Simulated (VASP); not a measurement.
# Ca (I4/mmm) in VASP: further runs

Ca is run at these levels: r2SCAN; tasks: single point.

Program: VASP 6.6.1. These are calculated values, not measurements. Logs are shortened: lines on timing, memory, paths and dates and some standing lists are left out, and cuts for length are marked.

## (1) The cell of the first run

The structure is tetragonal, space group I4/mmm (No. 139). The conventional cell has a = 4.547 Å, b = 4.547 Å, c = 4.346 Å, α = 90.00°, β = 90.00°, γ = 90.00°. Within 5.1 Å of Ca (site symmetry 4/mmm) lie 14 Ca at 3.88 to 4.55 Å.

## (2) Single point, r2SCAN (strain +0.015 along x and y, -0.030 along z)

POSCAR

```
Ca
1.0
   -2.2736000000      2.2736000000      2.1728000000
    2.2736000000     -2.2736000000      2.1728000000
    2.2736000000      2.2736000000     -2.1728000000
Ca
1
Direct
    0.0000000000      0.0000000000      0.0000000000
```

INCAR.step1

```
SYSTEM = Ca
PREC = Accurate ; ENCUT = 520
ISMEAR = 0 ; SIGMA = 0.15
LREAL = .FALSE. ; LASPH = .TRUE.
NELM = 60 ; NBANDS = 11
GGA = PE ; ALGO = Normal
EDIFF = 1E-4 ; LWAVE = .TRUE.
LCHARG = .FALSE.
```

INCAR.step2

```
SYSTEM = Ca
PREC = Accurate ; ENCUT = 520
EDIFF = 1E-6 ; ISMEAR = 0
SIGMA = 0.15 ; LREAL = .FALSE.
LASPH = .TRUE. ; NELM = 60
ALGO = Normal ; ISIF = 2
LWAVE = .FALSE. ; LCHARG = .FALSE.
METAGGA = R2SCAN ; LMIXTAU = .TRUE.
NBANDS = 11 ; ISTART = 1
```

KPOINTS

```
Automatic mesh
0
G
  16 16 16
  0 0 0
```

Potentials or basis: VASP PAW PBE potentials, release 64 (Ca_sv).

Command:

```console
> cat potpaw_PBE.64/Ca_sv/POTCAR > POTCAR
> cp INCAR.step1 INCAR
> mpirun -np 1 vasp_std > vasp.out
> cp INCAR.step2 INCAR
> mpirun -np 1 vasp_std > vasp.out
```

OUTCAR:

```text
SYSTEM = Ca
   PREC = Accurate
   ENCUT = 520
   EDIFF = 1E-6
   ISMEAR = 0
   LREAL = .FALSE.
   LASPH = .TRUE.
   NELM = 60
   ISIF = 2
   METAGGA = R2SCAN
   ISTART = 1

 ion  position               nearest neighbor table
   1  0.000  0.000  0.000-

  LATTYP: Found a body centered tetragonal cell.
 ALAT       =     4.5472000000
 C/A-ratio  =     0.9556650246

  Lattice vectors:

 A1 = (  -2.2736000000,   2.2736000000,   2.1728000000)
 A2 = (   2.2736000000,  -2.2736000000,   2.1728000000)
 A3 = (   2.2736000000,   2.2736000000,  -2.1728000000)

Analysis of symmetry for initial positions (statically):
=====================================================================
 Subroutine PRICEL returns:
 Original cell was already a primitive cell.

 Routine SETGRP: Setting up the symmetry group for a
 body centered tetragonal supercell.

 Subroutine GETGRP returns: Found 16 space group operations
 (whereof 16 operations were pure point group operations)
 out of a pool of 16 trial point group operations.

The static configuration has the point symmetry D_4h.

Analysis of symmetry for dynamics (positions and initial velocities):
=====================================================================
 Subroutine PRICEL returns:
 Original cell was already a primitive cell.

 Routine SETGRP: Setting up the symmetry group for a
 body centered tetragonal supercell.

 Subroutine GETGRP returns: Found 16 space group operations
 (whereof 16 operations were pure point group operations)
 out of a pool of 16 trial point group operations.

The dynamic configuration has the point symmetry D_4h.

 Subroutine INISYM returns: Found 16 space group operations
 (whereof 16 operations are pure point group operations),
 and found     1 'primitive' translations

----------------------------------------------------------------------------------------

                                     Primitive cell

  volume of cell :      44.9270

  direct lattice vectors                    reciprocal lattice vectors
    -2.273600000  2.273600000  2.172800000     0.000000000  0.219915552  0.230117820
     2.273600000 -2.273600000  2.172800000     0.219915552  0.000000000  0.230117820
     2.273600000  2.273600000 -2.172800000     0.219915552  0.219915552  0.000000000

  length of vectors
     3.880666664  3.880666664  3.880666664     0.318303411  0.318303411  0.311007557

  position of ions in fractional coordinates (direct lattice)
     0.000000000  0.000000000  0.000000000

  ion indices of the primitive-cell ions
   primitive index   ion index
                 1           1

----------------------------------------------------------------------------------------

 KPOINTS: Automatic mesh

Automatic generation of k-mesh.
 Grid dimensions read from file:
 generate k-points for:   16   16   16

 Generating k-lattice:

  Cartesian coordinates                     Fractional coordinates (reciprocal lattice)
     0.000000000  0.013744722  0.014382364     0.062500000  0.000000000  0.000000000
     0.013744722  0.000000000  0.014382364     0.000000000  0.062500000  0.000000000
     0.013744722  0.013744722  0.000000000     0.000000000  0.000000000  0.062500000

  Length of vectors
     0.019893963  0.019893963  0.019437972

  Shift w.r.t. Gamma in fractional coordinates (k-lattice)
     0.000000000  0.000000000  0.000000000

 Subroutine IBZKPT returns following result:
 ===========================================

 Found    349 irreducible k-points:

 Following reciprocal coordinates:
            Coordinates               Weight
  0.000000  0.000000  0.000000      1.000000
  0.062500  0.000000  0.000000      8.000000
  0.125000  0.000000  0.000000      8.000000
  0.187500  0.000000  0.000000      8.000000
  0.250000  0.000000  0.000000      8.000000
  0.312500  0.000000 -0.000000      8.000000
[... 16 lines left out ...]
 -0.125000  0.062500  0.000000     16.000000
 -0.062500  0.062500  0.000000      4.000000
 [... further k-points ...]
   k-points           NKPTS =    349   k-points in BZ     NKDIM =    349   number of bands    NBANDS=     11
   number of dos      NEDOS =    301   number of ions     NIONS =      1
   total plane-waves  NPLWV =  27000
   dimension x,y,z NGX =    30 NGY =   30 NGZ =   30
   dimension x,y,z NGXF=    60 NGYF=   60 NGZF=   60
   ions per type =               1
   NGX,Y,Z   is equivalent  to a cutoff of  12.85, 12.85, 12.85 a.u.
   NGXF,Y,Z  is equivalent  to a cutoff of  25.70, 25.70, 25.70 a.u.
 SYSTEM =  Ca
   PREC   = accura    normal or accurate (medium, high low for compatibility)
   ISTART =      1    job   : 0-new  1-cont  2-samecut
   ICHARG =      0    charge: 1-file 2-atom 10-const
   ISPIN  =      1    spin polarized calculation?
   LNONCOLLINEAR =      F non collinear calculations
   LSORBIT =      F    spin-orbit coupling
   LASPH  =      T    aspherical Exc in radial PAW
   ENCUT  =  520.0 eV  38.22 Ry    6.18 a.u.   7.22  7.22  7.22*2*pi/ulx,y,z
   NELM   =     60;   NELMIN=  2; NELMDL=  0     # of ELM steps
   EDIFF  = 0.1E-05   stopping-criterion for ELM
   LREAL  =      F    real-space projection
   EDIFFG = 0.1E-04   stopping-criterion for IOM
   NSW    =      0    number of steps for IOM
   IBRION =     -1    ionic relax: 0-MD 1-quasi-New 2-CG
   NFREE  =      0    steps in history (QN), initial steepest desc. (CG)
   ISIF   =      2    stress and relaxation
   ISYM   =      2    0-nonsym 1-usesym 2-fastsym
   POTIM  = 0.5000    time-step for ionic-motion
   TEBEG  =    0.0;   TEEND  =   0.0 temperature during run
   PSTRESS=    0.0 pullay stress
   NELECT =      10.0000    total number of electrons
   NUPDOWN=      -1.0000    fix difference up-down
   EMIN   =  10.00;   EMAX   =-10.00  energy-range for DOS
   EFERMI =   0.00;   METHOD = LEGACY
   ISMEAR =     0;   SIGMA  =   0.15  broadening in eV -4-tet -1-fermi 0-gaus
   EFERMI_NEDOS =   21; number of points for ismear=-14 and -15
   IALGO  =     38    algorithm
   IMIX   =      4    mixing-type and parameters
     AMIX     =   0.40;   BMIX     =  1.00
     AMIX_MAG =   1.60;   BMIX_MAG =  1.00
  volume/ion in A,a.u.               =      44.93       303.18
  Fermi-wavevector in a.u.,A,eV,Ry     =   0.992138  1.874870 13.392737  0.984338
  Thomas-Fermi vector in A             =   2.123929
   LORBIT       =      0    0 simple, 1 ext, 2 COOP (PROOUT), +10 PAW based schemes
   METAGGA = R2SCAN    functional components
   LHFCALC =     F    Hartree Fock is set to
   AEXX    =    0.0000 exact exchange contribution
   IVDW    =     0    specifies the selected vdW correction
   LEPSILON=     F    determine dielectric tensor
   LRPA    =     F    only Hartree local field effects (RPA)
 non-spin polarized calculation
 Gauss-broadening in eV      SIGMA  =   0.15
  energy-cutoff  :      520.00
  volume of cell :       44.93
 maximum number of plane-waves:      1226
 NGX is ok and might be reduce to    30

 number of electron      10.0000001 magnetization

 Free energy of the ion-electron system (eV)
  ---------------------------------------------------
  ext. energy  EPLUGINS =         0.00000000
  ---------------------------------------------------
  free energy    TOTEN  =        -7.02193216 eV

  energy without entropy =       -7.00671829  energy(sigma->0) =       -7.01432522

 E-fermi :   1.8014     XC(G=0):  -8.0156

 val. band max:        1.7912262379   @ k =  -0.4375   0.5000   0.1250
 cond. band min:       1.8036405885   @ k =   0.3750   0.1875   0.0625
 fundamental gap:      0.0124143506
 Fermi energy:         1.8014289793

 k-point     1 :       0.0000    0.0000    0.0000
  band No.  band energies     occupation
      1     -42.1847      2.00000
      2     -22.2201      2.00000
      3     -22.2156      2.00000
      4     -22.2156      2.00000
      5      -2.4138      2.00000
      6       4.2384      0.00000
      7       4.4504      0.00000
      8       4.4504      0.00000
      9       5.2686      0.00000
     10       5.5251      0.00000
     11      12.0932      0.00000

 k-point     2 :       0.0625    0.0000    0.0000
  band No.  band energies     occupation
      1     -42.1842      2.00000
      2     -22.2234      2.00000
      3     -22.2171      2.00000
      4     -22.2169      2.00000
      5      -2.3413      2.00000
      6       4.2327      0.00000
      7       4.4188      0.00000
      8       4.4587      0.00000
      9       5.2595      0.00000
     10       5.4829      0.00000
     11      12.0652      0.00000

 k-point     3 :       0.1250    0.0000    0.0000
  band No.  band energies     occupation
      1     -42.1829      2.00000
      2     -22.2358      2.00000
      3     -22.2216      2.00000
      4     -22.2177      2.00000
      5      -2.1265      2.00000
      6       4.1418      0.00000
      7       4.2874      0.00000
      8       4.5684      0.00000
      9       5.2369      0.00000
     10       5.4170      0.00000
     11      11.7907      0.00000

 k-point     4 :       0.1875    0.0000    0.0000
  band No.  band energies     occupation
      1     -42.1810      2.00000
      2     -22.2549      2.00000
      3     -22.2282      2.00000
      4     -22.2181      2.00000
      5      -1.7768      2.00000
      6       3.9671      0.00000
      7       4.0035      0.00000
      8       4.8038      0.00000
      9       5.2414      0.00000
     10       5.4016      0.00000
     11      10.9413      0.00000
[... 239 lines left out ...]
 k-point    22 :      -0.1875    0.0625    0.0000
  band No.  band energies     occupation
      1     -42.1818      2.00000
      2     -22.2466      2.00000
      3     -22.2248      2.00000
      4     -22.2190      2.00000
      5      -1.9250      2.00000
      6       4.0112      0.00000
      7       4.1529      0.00000
      8       4.7392      0.00000
      9       5.1241      0.00000
     10       5.4809      0.00000
     11      11.4143      0.00000

 k-point    23 :      -0.1250    0.0625    0.0000
  band No.  band energies     occupation
      1     -42.1834      2.00000
      2     -22.2305      2.00000
      3     -22.2213      2.00000
      4     -22.2170      2.00000
      5      -2.2043      2.00000
      6       4.1556      0.00000
      7       4.3386      0.00000
      8       4.5739      0.00000
      9       5.1569      0.00000
     10       5.4969      0.00000
     11      11.7702      0.00000

 k-point    24 :      -0.0625    0.0625    0.0000
  band No.  band energies     occupation
      1     -42.1842      2.00000
      2     -22.2215      2.00000
      3     -22.2201      2.00000
      4     -22.2155      2.00000
      5      -2.3447      2.00000
      6       4.2133      0.00000
      7       4.4101      0.00000
      8       4.5012      0.00000
      9       5.2133      0.00000
     10       5.5201      0.00000
     11      11.9599      0.00000

 [... further k-points ...]
[... 5 lines left out ...]
  --------------------------------------------------------------------------------------
  -------------------------------------------------------------------------------------
  Total       -0.1745585     -0.1745585     -0.1428636      0.0000000     -0.0000000      0.0000000
  in kB       -6.2250612     -6.2250612     -5.0947661      0.0000000     -0.0000000      0.0000000
  external PRESSURE =      -5.8482962 kB  Pullay stress =       0.0000000 kB

 VOLUME and BASIS-vectors are now :
 -----------------------------------------------------------------------------
  energy-cutoff  :      520.00
  volume of cell :       44.93
      direct lattice vectors                 reciprocal lattice vectors
    -2.273600000  2.273600000  2.172800000     0.000000000  0.219915552  0.230117820
     2.273600000 -2.273600000  2.172800000     0.219915552  0.000000000  0.230117820
     2.273600000  2.273600000 -2.172800000     0.219915552  0.219915552  0.000000000

 POSITION                                       TOTAL-FORCE (eV/Angst)
 -----------------------------------------------------------------------------------
      0.00000      0.00000      0.00000         0.000000      0.000000      0.000000
 -----------------------------------------------------------------------------------
    total drift:                               -0.000000     -0.000000      0.000000

  FREE ENERGIE OF THE ION-ELECTRON SYSTEM (eV)
  ---------------------------------------------------
  free  energy   TOTEN  =        -7.0219321613 eV

  energy  without entropy=       -7.0067182868  energy(sigma->0) =       -7.01432522
```

Wall time 9.2 min (1 thread of AMD EPYC 7R43 (Zen 3), shared host); peak memory 0.27 GiB.

What came out:

| Property | Result |
| --- | --- |
| Free energy | -7.0219 eV |
| Pressure | -0.6 GPa |
| Band gap on the k mesh | zero (bands 5 and 6 overlap by 0.66 eV) |

Caveat: the cell differs from its parent crystal (strain +0.015 along x and y, -0.030 along z); the PAW data sets were made with another functional, which shifts forces and pressure a little.

## (3) Single point, r2SCAN (strain -0.015 along x and y, +0.030 along z)

POSCAR

```
Ca
1.0
   -2.2064000000      2.2064000000      2.3072000000
    2.2064000000     -2.2064000000      2.3072000000
    2.2064000000      2.2064000000     -2.3072000000
Ca
1
Direct
    0.0000000000      0.0000000000      0.0000000000
```

INCAR.step1

```
PREC = Accurate ; ENCUT = 520
ISMEAR = 0 ; SIGMA = 0.15
LREAL = False ; LASPH = True
NELM = 80 ; NBANDS = 11
GGA = PE ; ALGO = Normal
EDIFF = 1E-4 ; LWAVE = True
LCHARG = False
```

INCAR.step2

```
PREC = Accurate ; ENCUT = 520
EDIFF = 1E-6 ; ISMEAR = 0
SIGMA = 0.15 ; LREAL = False
LASPH = True ; NELM = 80
ALGO = Normal ; ISIF = 2
LWAVE = False ; LCHARG = False
METAGGA = R2SCAN ; LMIXTAU = True
NBANDS = 11 ; ISTART = 1
```

KPOINTS

```
Automatic mesh
0
Gamma
  16 16 16
```

Potentials or basis: VASP PAW PBE potentials, release 64 (Ca_sv).

Command:

```console
> cat potpaw_PBE.64/Ca_sv/POTCAR > POTCAR
> cp INCAR.step1 INCAR
> mpirun -np 1 vasp_std > vasp.out
> cp INCAR.step2 INCAR
> mpirun -np 1 vasp_std > vasp.out
```

It took 7.8 min on 1 thread of AMD EPYC 7R43 (Zen 3), shared host; peak memory 0.27 GiB.

It converged, with:

```yaml
Free_energy: -7.0224 eV
Pressure: -0.6 GPa
Band_gap_on_the_k_mesh: zero (bands 5 and 6 overlap by 0.59 eV)
```

Levels at points of the mesh, in eV from the Fermi level:
| k point | band 3 | band 4 | band 5 | band 6 | band 7 | band 8 |
| --- | --- | --- | --- | --- | --- | --- |
| (0.00, 0.00, 0.00) | -24.02 | -24.02 | -4.21 | 2.51 | 2.51 | 2.71 |
| (0.50, 0.00, 0.00) | -24.06 | -24.02 | -0.86 | -0.23 | 1.68 | 3.40 |
| (0.50, 0.50, 0.00) | -24.06 | -24.02 | -0.76 | -0.08 | 1.42 | 3.66 |
| (0.50, 0.50, 0.50) | -24.10 | -24.10 | 0.15 | 0.26 | 3.43 | 4.19 |

Caveat: the cell differs from its parent crystal (strain -0.015 along x and y, +0.030 along z); the PAW data sets were made with another functional, which shifts forces and pressure a little.
